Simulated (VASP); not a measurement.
Here is a VASP 6.6.1 calculation.

The input INCAR:

```
SYSTEM = Si2C
PREC     = Accurate       ! precision mode
ENCUT    = 520            ! plane-wave cutoff, eV
EDIFF    = 1E-7           ! SCF threshold, eV
ISMEAR   = 0              ! smearing method
SIGMA    = 0.1            ! smearing width, eV
LREAL    = .False.        ! projectors in reciprocal space
LASPH    = .True.         ! aspherical terms in the spheres
NELM     = 100            ! most SCF steps
ALGO     = Normal         ! electronic algorithm
ISIF     = 2              ! what is computed and relaxed
LWAVE    = .False.        ! write WAVECAR
LCHARG   = .False.        ! write CHGCAR
GGA      = PE             ! functional
NBANDS   = 21             ! bands
```

KPOINTS

```
Automatic mesh
0
Gamma
  6 6 4
  0 0 0
```

POSCAR

```
Si2C
1.0
    4.3926718630     -1.8207820814      0.0000000000
    4.3926718630      1.8207820814      0.0000000000
    0.0000000000      0.0000000000      4.0115979987
Si C
4 2
Direct
    0.6153099550      0.1152092330      0.2500000000
   -0.1152092330      0.3846900450      0.2500000000
    0.3846900450     -0.1152092330      0.7500000000
    0.1152092330      0.6153099550      0.7500000000
    0.2500199385      0.7499800615      0.2500000000
    0.7499800615      0.2500199385      0.7500000000
```

Potentials or basis: VASP PAW PBE potentials, release 64 (Si, C).

Launch:

```bash
$ cat potpaw_PBE.64/Si/POTCAR potpaw_PBE.64/C/POTCAR > POTCAR
$ mpirun -np 1 vasp_std > vasp.out
```

Problem. Estimate the pressure.

Solution. 0.1 GPa.

Problem. Predict the largest force.

Solution. 0.004 eV/Å.

Forces on the atoms (eV/Å):
```
Si  -0.004  0.001  0.000
Si   0.004  0.001  0.000
Si   0.004 -0.001  0.000
Si  -0.004 -0.001  0.000
C    0.000  0.001  0.000
C    0.000 -0.001  0.000
```

Caveat: the k points lie up to 0.39 Å⁻¹ apart, too coarse for converged energies and pressures of a metal.

Run time: the PBE single point behind this (6 atoms in its input) took 33 s (wall time) on one MPI rank of AMD EPYC 9R45 (Zen 5). The host was shared, so the time is rough.
